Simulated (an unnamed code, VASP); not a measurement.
## One calculation of GaAs, two programs

```
CELL_PARAMETERS angstrom
0.00000 2.82952 2.82952
2.82952 0.00000 2.82952
2.82952 2.82952 0.00000
ATOMIC_POSITIONS crystal
Ga 0.00000 0.00000 0.00000
As 0.25000 0.25000 0.25000
```

Alike in both runs: functional PBEsol; k mesh 10 × 10 × 10; occupations gaussian, width 0.02 eV; no spin polarisation.

The unnamed code relaxed the structure, and its values are those at the end. VASP's run is a single point on that final structure, the one shown.

|  | VASP | unnamed code |
| --- | --- | --- |
| version | VASP 6.6.1 | unnamed code |
| potentials or method | VASP PAW PBE potentials, release 64 (Ga_d, As) | scalar-relativistic, plane waves, PAW |
| plane-wave cutoff (eV) | 500 | 420 |
| valence electrons in the cell | 18 | 28 |

The unnamed code gave:

| Item | Value |
| --- | --- |
| gap on the k mesh at the Fermi level (eV) | 0.42 |
| least direct gap on the mesh (eV) | 0.42 |
| pressure (GPa) | 0.0 |

**Question.** What did VASP give for the same quantities?

**Answer.** gap on the k mesh at the Fermi level (eV): 0.43; least direct gap on the mesh (eV): 0.43; pressure (GPa): 0.2.

VASP's potentials were made for PBE, not for PBEsol. The functional is the same, so the differences come from potentials, cutoffs and numerics. VASP's potentials hold 18 valence electrons a cell and the unnamed code's 28, so a difference there can come from the potentials and not from the codes.

Cost of the runs:

- unnamed code: 3.2 s of wall time on 4 threads of an Intel Xeon 6975P-C (Granite Rapids), started by `dft run input.yaml --threads 4 --pin off --max-ram 8192MiB --backend cpu --events-out ev --progress --plain --runs-dir out`.

Each time is that of a single run on a shared host, so it is rough. The unnamed code's time covers its whole relaxation, of 4 steps. The unnamed code was a development build. These times show the scale of the cost.
